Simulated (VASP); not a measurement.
# GaSb in VASP: a series of runs, part 2 of 2

VASP 6.6.1. Earlier steps stand in the parts before.

### 3 Single point, PBE+D3(BJ)

Input file INCAR:

```
PREC = Accurate
ENCUT = 400
EDIFF = 1E-6
ISMEAR = 0
SIGMA = 0.01
LREAL = F
LASPH = T
NELM = 120
ALGO = Normal
ISIF = 2
LWAVE = F
LCHARG = F
LDIPOL = T
IDIPOL = 3
DIPOL = 0.5 0.5 0.500
GGA = PE
IVDW = 12
NBANDS = 16
GGA_COMPAT = F
NELMDL = -8
```

Input file KPOINTS:

```
Automatic mesh
0
Gamma
  9 9 1
```

Input file POSCAR:

```
GaSb
1.0
    4.4293168774      0.0000000000      0.0000000000
   -2.2146584387      3.8359009372      0.0000000000
    0.0000000000      0.0000000000     28.0000000000
Ga Sb
1 1
Direct
    0.3333333333      0.6666666667      0.5093214286
    0.6666666667      0.3333333333      0.4906785714
```

Potentials or basis: VASP PAW PBE potentials, release 64 (Ga_d, Sb).

The run is started by

```sh
cat potpaw_PBE.64/Ga_d/POTCAR potpaw_PBE.64/Sb/POTCAR > POTCAR
mpirun -np 1 vasp_std > vasp.out
```

OUTCAR:

```text
PREC = Accurate
   ENCUT = 400
   EDIFF = 1E-6
   ISMEAR = 0
   LREAL = F
   LASPH = T
   NELM = 120
   ISIF = 2
   GGA = PE
   IVDW = 12
   NELMDL = -8
 IVDW          = 12

 ion  position               nearest neighbor table
   1  0.333  0.667  0.509-   2 2.61   2 2.61   2 2.61
   2  0.667  0.333  0.491-   1 2.61   1 2.61   1 2.61

  LATTYP: Found a hexagonal cell.
 ALAT       =     4.4293168774
 C/A-ratio  =     6.3215165623

  Lattice vectors:

 A1 = (   4.4293168774,   0.0000000000,   0.0000000000)
 A2 = (  -2.2146584387,   3.8359009372,   0.0000000000)
 A3 = (   0.0000000000,   0.0000000000,  28.0000000000)

Analysis of symmetry for initial positions (statically):
=====================================================================
 Subroutine PRICEL returns:
 Original cell was already a primitive cell.

 Routine SETGRP: Setting up the symmetry group for a
 hexagonal supercell.

 Subroutine GETGRP returns: Found  6 space group operations
 (whereof  6 operations were pure point group operations)
 out of a pool of 24 trial point group operations.

The static configuration has the point symmetry C_3v.
[... 156 lines left out ...]
 cond. band min:      -3.6489905298   @ k =   0.0000   0.0000   0.0000
 fundamental gap:      0.1557125139
 Fermi energy:        -3.7475914163

 k-point     1 :       0.0000    0.0000    0.0000
  band No.  band energies     occupation
      1     -18.6223      2.00000
      2     -18.5636      2.00000
      3     -18.5636      2.00000
      4     -18.5226      2.00000
      5     -18.5226      2.00000
      6     -13.8287      2.00000
[... 205 lines left out ...]
      3     -18.5638      2.00000
      4     -18.5316      2.00000
      5     -18.5056      2.00000
      6     -12.1750      2.00000
[... 8 lines left out ...]
     15       2.9071      0.00000
     16       3.1741      0.00000

------------------------ aborting loop because EDIFF is reached ----------------------------------------

 vacuum level on the upper side and lower side of the slab       (xc-potential included)        -0.203         0.191

 Edisp (eV)   -0.27120

 E8    (eV) :    -0.1354

  FORCE on cell =-STRESS in cart. coord.  units (eV):
  Direction    XX          YY          ZZ          XY          YZ          ZX
  --------------------------------------------------------------------------------------
  -------------------------------------------------------------------------------------
  Total      -0.64371    -0.64371     0.10218     0.00000     0.00000     0.00000
  in kB      -2.16790    -2.16790     0.34411     0.00000     0.00000     0.00000
  external pressure =       -1.33 kB  Pullay stress =        0.00 kB

 VOLUME and BASIS-vectors are now :
 -----------------------------------------------------------------------------
  energy-cutoff  :      400.00
  volume of cell :      475.73
      direct lattice vectors                 reciprocal lattice vectors
     4.429316877  0.000000000  0.000000000     0.225768449  0.130347475  0.000000000
    -2.214658439  3.835900937  0.000000000     0.000000000  0.260694949  0.000000000
     0.000000000  0.000000000 28.000000000     0.000000000  0.000000000  0.035714286

 POSITION                                       TOTAL-FORCE (eV/Angst)
 -----------------------------------------------------------------------------------
     -0.00000      2.55727     14.26100        -0.000000     -0.000000      0.303971
      2.21466      1.27863     13.73900         0.000000      0.000000     -0.303971
 -----------------------------------------------------------------------------------
    total drift:                                0.000001      0.000000      0.000943

  FREE ENERGIE OF THE ION-ELECTRON SYSTEM (eV)
  ---------------------------------------------------
  free  energy   TOTEN  =        -6.8346024106 eV

  energy  without entropy=       -6.8346024106  energy(sigma->0) =       -6.83460241

 vacuum level on the upper side and lower side of the slab         0.921         1.324
```

OSZICAR:

```text
N       E                     dE             d eps       ncg     rms          rms(c)
DAV:   1     0.610266838246E+02    0.61027E+02   -0.59326E+03   480   0.613E+02
DAV:   2    -0.225590162579E+01   -0.63283E+02   -0.62488E+02   488   0.148E+02
DAV:   3    -0.654249794396E+01   -0.42866E+01   -0.42693E+01   480   0.409E+01
[... 17 lines left out ...]
DAV:  21    -0.656339271391E+01   -0.11767E-04   -0.40239E-07   360   0.187E-03    0.554E-04
DAV:  22    -0.656340207422E+01   -0.93603E-05   -0.39231E-07   368   0.147E-03    0.442E-04
DAV:  23    -0.656340381601E+01   -0.17418E-05   -0.26759E-08   392   0.691E-04    0.148E-04
DAV:  24    -0.656340510175E+01   -0.12857E-05   -0.23331E-08   360   0.602E-04    0.778E-05
DAV:  25    -0.656340528265E+01   -0.18091E-06   -0.11436E-09   400   0.281E-04
   1 F= -.68346024E+01 E0= -.68346024E+01  d E =-.951529E-18
```

Wall time 1.7 min (1 thread of Intel Xeon 8481C, shared host); peak memory 0.42 GiB.

What came out:

| Item | Value |
| --- | --- |
| Free energy | -6.8346 eV |
| Largest force | 0.304 eV/Å |
| Band gap on the k mesh | 0.16 eV (least direct gap 0.56 eV) |
| Dispersion energy per atom | -0.136 eV |

Forces in eV/Å, atoms in the order of the input:
```
Ga   0.000  0.000  0.304
Sb   0.000  0.000 -0.304
```

Levels at points of the mesh, in eV from the valence-band top:
| k point | band 6 | band 7 | band 8 | band 9 | band 10 | band 11 | band 12 | band 13 |
| --- | --- | --- | --- | --- | --- | --- | --- | --- |
| (0.00, 0.00, 0.00) | -10.02 | -2.28 | -0.41 | -0.41 | 0.16 | 3.27 | 3.91 | 3.91 |

Caveat: semilocal functionals underestimate gaps, and a narrow one can read as zero; spin-orbit coupling is left out, which moves the levels of the heavy elements.

### 4 Single point, PBE+D3(BJ)

This run uses another cell than the first one.

Input file INCAR:

```
ALGO     = Normal         # electronic algorithm
DIPOL    = 0.5 0.5 0.257
EDIFF    = 1E-6           # SCF threshold, eV
ENCUT    = 400            # plane-wave cutoff, eV
GGA      = PE             # functional
GGA_COMPAT= F            
IDIPOL   = 3            
ISIF     = 2              # what is computed and relaxed
ISMEAR   = 0              # smearing method
IVDW     = 12             # dispersion correction
LASPH    = T              # aspherical terms in the spheres
LCHARG   = F              # write CHGCAR
LDIPOL   = T            
LREAL    = F              # projectors in reciprocal space
LWAVE    = F              # write WAVECAR
NBANDS   = 16             # bands
NELM     = 120            # most SCF steps
NELMDL   = -8           
PREC     = Accurate       # precision mode
SIGMA    = 0.05           # smearing width, eV
```

Input file KPOINTS:

```
k-points
0
Gamma
  6 6 1
```

Input file POSCAR:

```
GaSb
1.0
    4.3491655765      0.0000000000      0.0000000000
   -2.1745827882      3.7664878745      0.0000000000
    0.0000000000      0.0000000000     18.9102903910
Ga Sb
1 1
Direct
    0.3333333333      0.6666666667      0.2752546411
    0.6666666667      0.3333333333      0.2379656741
```

The run is started by

```sh
cat potpaw_PBE.64/Ga_d/POTCAR potpaw_PBE.64/Sb/POTCAR > POTCAR
mpirun -np 1 vasp_std > vasp.out
```

Wall time 34 s (1 thread of Intel Xeon 8481C, shared host); peak memory 0.29 GiB.

Results (log left out):

| Quantity | Value |
| --- | --- |
| Free energy | -6.8613 eV |
| Largest force | 0.021 eV/Å |
| Band gap on the k mesh | 0.92 eV |
| Dispersion energy per atom | -0.141 eV |

Forces on the atoms (eV/Å):
```
Ga   0.000  0.000  0.021
Sb   0.000  0.000 -0.021
```

Levels at points of the mesh, in eV from the valence-band top:
```
           k point  band 6  band 7  band 8  band 9  band 10  band 11  band 12  band 13
(0.00, 0.00, 0.00)   -9.93   -2.52    0.00    0.00     0.92     2.93     4.21     4.21
(0.50, 0.00, 0.00)   -8.48   -5.74   -1.34   -0.58     1.28     2.30     5.62     6.41
```

Caveat: spin-orbit coupling is left out, which moves the levels of the heavy elements.

### 5 Single point, PBE+D3(BJ)

This run uses another cell than the first one.

Input file INCAR:

```
PREC = Accurate
ENCUT = 400
EDIFF = 1E-6
ISMEAR = 0
SIGMA = 0.01
LREAL = F
LASPH = T
NELM = 120
ALGO = Normal
ISIF = 2
LWAVE = F
LCHARG = F
LDIPOL = T
IDIPOL = 3
DIPOL = 0.5 0.5 0.500
GGA = PE
IVDW = 12
NBANDS = 16
GGA_COMPAT = F
NELMDL = -8
```

Input file KPOINTS:

```
Automatic mesh
0
Gamma
  9 9 1
```

Input file POSCAR:

```
GaSb
1.0
    4.3491655765      0.0000000000      0.0000000000
   -2.1745827882      3.7664878745      0.0000000000
    0.0000000000      0.0000000000     28.0000000000
Ga Sb
1 1
Direct
    0.3333333333      0.6666666667      0.5125918785
    0.6666666667      0.3333333333      0.4874081215
```

The run is started by

```sh
cat potpaw_PBE.64/Ga_d/POTCAR potpaw_PBE.64/Sb/POTCAR > POTCAR
mpirun -np 1 vasp_std > vasp.out
```

Run time: 76 s. Hardware: 1 thread of Intel Xeon 8481C, shared host; peak memory 0.39 GiB.

It converged, with:

```
Free energy                : -6.8761 eV
Largest force              : 0.014 eV/Å
Band gap on the k mesh     : 0.92 eV
Dispersion energy per atom : -0.141 eV
```

Forces in eV/Å, atoms in the order of the input:
```
Ga   0.000  0.000  0.014
Sb   0.000  0.000 -0.014
```

Levels at points of the mesh, in eV from the valence-band top:
| k point | band 7 | band 8 | band 9 | band 10 | band 11 | band 12 |
| --- | --- | --- | --- | --- | --- | --- |
| (0.00, 0.00, 0.00) | -2.51 | 0.00 | 0.00 | 0.92 | 2.94 | 4.22 |

Caveat: spin-orbit coupling is left out, which moves the levels of the heavy elements.

### 6 Summary

```csv
cell,k mesh,smearing,gap on the mesh (eV),largest force (eV/Å)
"a = 4.429, b = 4.429, c = 28.000 Å, angles 90.0, 90.0, 120.0°, 2 atoms, atomic positions A",9 × 9 × 1,gaussian 0.01 eV,0.16,0.30
"a = 4.349, b = 4.349, c = 18.910 Å, angles 90.0, 90.0, 120.0°, 2 atoms, atomic positions B",6 × 6 × 1,gaussian 0.05 eV,0.92,0.02
"a = 4.349, b = 4.349, c = 28.000 Å, angles 90.0, 90.0, 120.0°, 2 atoms, atomic positions B",9 × 9 × 1,gaussian 0.01 eV,0.92,0.01
```

Alike in all rows: task single point; level PBE+D3(BJ); potentials or basis VASP PAW PBE potentials, release 64 (Ga_d, Sb); no spin polarisation; cutoff (eV) 400.

Caveats: spin-orbit coupling is left out, which moves the levels of the heavy elements; semilocal functionals underestimate gaps, and a narrow one can read as zero (at least some runs).

Total energies depend on the potentials used, so only differences within one code and one set of settings carry meaning.
